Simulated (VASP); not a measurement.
# Be18HC in VASP: a series of runs, part 2 of 2

VASP 6.6.1.

## Step 3: Single point, PBEsol

The input, INCAR:

```
SYSTEM = Be18HC
  ALGO = Normal
  EDIFF = 1E-6
  ENCUT = 520
  GGA = PS
  ISIF = 2
  ISMEAR = 0
  LASPH = .True.
  LCHARG = .True.
  LELF = .True.
  LREAL = Auto
  LVHAR = .True.
  LWAVE = .False.
  NBANDS = 36
  NELM = 60
  PREC = Accurate
  SIGMA = 0.05
```

The input, KPOINTS:

```
k-points
0
Gamma
  5 4 1
  0 0 0
```

The input, POSCAR:

```
Be18HC
1.0
    4.5800000000      0.0000000000      0.0000000000
    3.4350000000      5.9495950000      0.0000000000
    0.0000000000      0.0000000000     16.5884300000
Be C H
18 1 1
Direct
    0.0000000000      0.0000000000      0.0602829804
    0.5000000000      0.0000000000      0.0602829804
    0.0000000420      0.3333332773      0.0602829804
    0.5000000420      0.3333332773      0.0602829804
   -0.0000000420      0.6666667227      0.0602829804
    0.4999999580      0.6666667227      0.0602829804
   -0.1656698585      0.2132538433      0.1723557926
    0.3321616642      0.2243818277      0.1722879742
   -0.1633895410      0.5578894026      0.1698518787
    0.3481082025      0.5579151186      0.1739383414
   -0.1751018767      0.8868630554      0.1661726275
    0.3212073775      0.8860006437      0.1715518587
   -0.0490908273     -0.0086005854      0.2881567454
    0.4300118029      0.0359970721      0.2817883308
   -0.0198497231      0.3429288884      0.2773404716
    0.5070680212      0.3290659280      0.2807168008
    0.0575224786      0.6422890970      0.2841592001
    0.5495237368      0.6915537948      0.2882266134
    0.7481304388      0.8462254994      0.3395133234
    0.7498646441      0.8513685385      0.4056289836
```

Potentials or basis: VASP PAW PBE potentials, release 64 (Be, C, H).

On the command line:

```
> cat potpaw_PBE.64/Be/POTCAR potpaw_PBE.64/C/POTCAR potpaw_PBE.64/H/POTCAR > POTCAR
> mpirun -np 1 vasp_std > vasp.out
```

Run time: 4.9 min. Hardware: 1 thread of Intel Xeon 6975P-C (Granite Rapids), shared host; peak memory 0.55 GiB.

Results (log left out):

```
Free energy            : -78.0124 eV
Largest force          : 0.325 eV/Å
Band gap on the k mesh : zero (an odd number of electrons rules out a gap without spin polarisation)
```

Forces on the atoms (eV/Å):
```
Be   0.184  0.019  0.084
Be  -0.238  0.139 -0.159
Be   0.093 -0.050  0.026
Be  -0.138  0.088  0.020
Be   0.150 -0.200 -0.206
Be  -0.056  0.011  0.166
Be   0.010 -0.003  0.000
Be   0.004  0.003 -0.010
Be  -0.003 -0.008 -0.009
Be   0.003 -0.002 -0.002
Be   0.003 -0.001  0.007
Be   0.003  0.006  0.005
Be   0.022  0.002 -0.012
Be  -0.016  0.008  0.002
Be  -0.010  0.004  0.013
Be  -0.014  0.012  0.009
Be   0.027 -0.033 -0.012
Be  -0.014 -0.013  0.009
C   -0.003  0.019  0.044
H   -0.008  0.000  0.024
```

Levels at points of the mesh, in eV from the Fermi level:
```tsv
k point	band 18	band 19	band 20	band 21	band 22	band 23	band 24	band 25
(0.00, 0.00, 0.00)	-1.48	-1.24	-0.41	-0.14	0.95	1.52	2.58	2.73
(0.00, 0.50, 0.00)	-1.75	-0.97	-0.79	-0.46	-0.19	0.90	2.17	2.91
```

Caveat: there is no dipole correction, which matters where the two faces differ; the PAW data sets were made with another functional, which shifts forces and pressure a little.

## Step 4: Single point, PBEsol

The input, INCAR:

```
ALGO = Normal
EDIFF = 1E-7
ENCUT = 520
GGA = PS
ISIF = 2
ISMEAR = 0
LASPH = T
LCHARG = T
LELF = T
LREAL = Auto
LVHAR = T
LWAVE = F
NBANDS = 36
NELM = 80
PREC = Accurate
SIGMA = 0.05
```

The input, KPOINTS:

```
k-points
0
Gamma
  5 4 1
```

The input, POSCAR:

```
Be18HC
1.0
    4.5800000000      0.0000000000      0.0000000000
    3.4350000000      5.9495950000      0.0000000000
    0.0000000000      0.0000000000     16.5884300000
Be C H
18 1 1
Direct
    0.0000000000      0.0000000000      0.0602829804
    0.5000000000      0.0000000000      0.0602829804
    0.0000000420      0.3333332773      0.0602829804
    0.5000000420      0.3333332773      0.0602829804
   -0.0000000420      0.6666667227      0.0602829804
    0.4999999580      0.6666667227      0.0602829804
   -0.1822270713      0.2176867501      0.1773244364
    0.3088139353      0.2335464851      0.1744348923
   -0.1940775329      0.5667289958      0.1750907711
    0.3215912637      0.5447493485      0.1691227560
   -0.1812401497      0.8841018590      0.1774275203
    0.3114551002      0.8736537529      0.1661584610
    0.1063744197     -0.0040543936      0.2807158966
    0.5570603946      0.0364315554      0.2996372773
    0.0112512365      0.3280932568      0.2905758411
    0.4852215779      0.3467651159      0.2816493785
   -0.0047716328      0.6551802266      0.2854587806
    0.4842621593      0.6384120264      0.2886041657
    0.5813934551      0.8202855825      0.2485133313
    1.0625944760      0.8337162446      0.3368800423
```

On the command line:

```
> cat potpaw_PBE.64/Be/POTCAR potpaw_PBE.64/C/POTCAR potpaw_PBE.64/H/POTCAR > POTCAR
> mpirun -np 1 vasp_std > vasp.out
```

It took 4.9 min on 1 thread of Intel Xeon 6975P-C (Granite Rapids), shared host; peak memory 0.55 GiB.

The run converged. Its results:

```
Free energy            : -77.4094 eV
Largest force          : 0.581 eV/Å
Band gap on the k mesh : zero (an odd number of electrons rules out a gap without spin polarisation)
```

Forces on the atoms (eV/Å):
```
Be  -0.270  0.055 -0.115
Be  -0.010  0.041 -0.020
Be  -0.153  0.038  0.102
Be  -0.167 -0.339 -0.069
Be  -0.124 -0.097  0.163
Be  -0.202 -0.098  0.006
Be   0.065 -0.038 -0.033
Be   0.058  0.081  0.001
Be  -0.136 -0.002 -0.008
Be   0.077  0.039 -0.054
Be   0.167  0.029  0.002
Be  -0.014 -0.238 -0.053
Be   0.003 -0.021  0.042
Be   0.092  0.279 -0.123
Be   0.071  0.063  0.042
Be   0.066 -0.057  0.029
Be   0.183  0.169  0.001
Be  -0.181 -0.298  0.051
C    0.380  0.438  0.037
H    0.094 -0.045 -0.001
```

Levels at points of the mesh, in eV from the Fermi level:
```csv
k point,band 16,band 17,band 18,band 19,band 20,band 21,band 22,band 23,band 24,band 25
"(0.00, 0.00, 0.00)",-2.12,-2.07,-1.54,-1.35,-0.34,0.50,0.88,1.39,1.78,2.11
"(0.00, 0.50, 0.00)",-2.05,-1.94,-1.68,-1.57,-1.25,-0.64,0.42,0.90,2.03,2.70
```

Caveat: there is no dipole correction, which matters where the two faces differ; the PAW data sets were made with another functional, which shifts forces and pressure a little.

## Step 5: Single point, PBEsol

The input, INCAR:

```
SYSTEM = Be18HC
PREC     = Accurate       ! precision mode
ENCUT    = 520            ! plane-wave cutoff, eV
EDIFF    = 1E-7           ! SCF threshold, eV
ISMEAR   = 0              ! smearing method
SIGMA    = 0.05           ! smearing width, eV
LREAL    = Auto         
LASPH    = .TRUE.         ! aspherical terms in the spheres
NELM     = 80             ! most SCF steps
ALGO     = Normal         ! electronic algorithm
ISIF     = 2              ! what is computed and relaxed
LWAVE    = .FALSE.        ! write WAVECAR
LCHARG   = .FALSE.        ! write CHGCAR
GGA      = PS             ! functional
NBANDS   = 36             ! bands
```

The input, KPOINTS:

```
Automatic mesh
0
G
  5 4 1
  0 0 0
```

The input, POSCAR:

```
Be18HC
1.0
    4.5800000000      0.0000000000      0.0000000000
    3.4350000000      5.9495950000      0.0000000000
    0.0000000000      0.0000000000     16.5884300000
Be C H
18 1 1
Direct
    0.0000000000      0.0000000000      0.0602829804
    0.5000000000      0.0000000000      0.0602829804
    0.0000000420      0.3333332773      0.0602829804
    0.5000000420      0.3333332773      0.0602829804
   -0.0000000420      0.6666667227      0.0602829804
    0.4999999580      0.6666667227      0.0602829804
   -0.2025731969      0.2171060383      0.1686043827
    0.3165406292      0.2108646051      0.1697481317
   -0.1086106904      0.5283542829      0.1720104916
    0.3657815340      0.5577893957      0.1819205314
   -0.2089414853      0.8686806413      0.1761973858
    0.2234828706      0.9218277883      0.1986849268
   -0.1442004106      0.0193097177      0.2976019430
    0.4311607750     -0.0526536680      0.3116575227
   -0.0659736499      0.3099392480      0.2736517561
    0.4081709771      0.3271894978      0.2820882989
   -0.0799095901      0.6561935728      0.2944994795
    0.3661488833      0.6608093492      0.3093880494
    0.5925602106      0.7221054542      0.2369198893
    1.5187526274      0.6849962056      0.3796781251
```

On the command line:

```
> cat potpaw_PBE.64/Be/POTCAR potpaw_PBE.64/C/POTCAR potpaw_PBE.64/H/POTCAR > POTCAR
> mpirun -np 1 vasp_std > vasp.out
```

Run time: 4.8 min. Hardware: 1 thread of Intel Xeon 6975P-C (Granite Rapids), shared host; peak memory 0.56 GiB.

It converged, with:

```
Free energy            : -76.0547 eV
Largest force          : 1.918 eV/Å
Band gap on the k mesh : zero (an odd number of electrons rules out a gap without spin polarisation)
```

Forces in eV/Å, atoms in the order of the input:
```
Be  -0.123 -0.166  0.067
Be  -0.009  0.062  0.071
Be  -0.276 -0.096 -0.146
Be  -0.383  0.185 -0.028
Be   0.254  0.007  0.315
Be   0.110  0.027 -0.303
Be  -0.361 -0.111  0.179
Be  -0.145 -0.117  0.016
Be   0.057 -0.192 -0.056
Be   0.208 -0.062  0.179
Be  -0.458 -0.070  0.296
Be  -0.030 -0.286 -0.395
Be   0.241 -0.062 -0.133
Be   0.187  0.424  0.029
Be  -0.011 -0.160  0.469
Be  -0.083  0.076  0.160
Be   0.625 -0.458  0.374
Be   0.499  0.236  0.286
C   -0.530 -0.011 -1.844
H    0.226  0.774  0.464
```

Levels at points of the mesh, in eV from the Fermi level:
```
           k point  band 19  band 20  band 21  band 22  band 23  band 24
(0.00, 0.00, 0.00)    -1.05    -0.55    -0.15     1.04     1.34     2.01
(0.00, 0.50, 0.00)    -1.23    -0.90    -0.03     0.49     1.17     1.64
```

Caveat: there is no dipole correction, which matters where the two faces differ; the PAW data sets were made with another functional, which shifts forces and pressure a little.

## Step 6: Summary

| cell | gap on the mesh (eV) | largest force (eV/Å) |
| --- | --- | --- |
| as given, atomic positions A | none | 0.39 |
| as given, atomic positions B | none | 0.32 |
| as given, atomic positions C | none | 0.58 |
| as given, atomic positions D | none | 1.92 |

Alike in all rows: task single point; level PBEsol; potentials or basis VASP PAW PBE potentials, release 64 (Be, C, H); no spin polarisation; k mesh 5 × 4 × 1; cutoff (eV) 520; smearing gaussian 0.05 eV.

Caveats: there is no dipole correction, which matters where the two faces differ; the PAW data sets were made with another functional, which shifts forces and pressure a little.

Absolute energies hang on the potentials; compare differences alone.
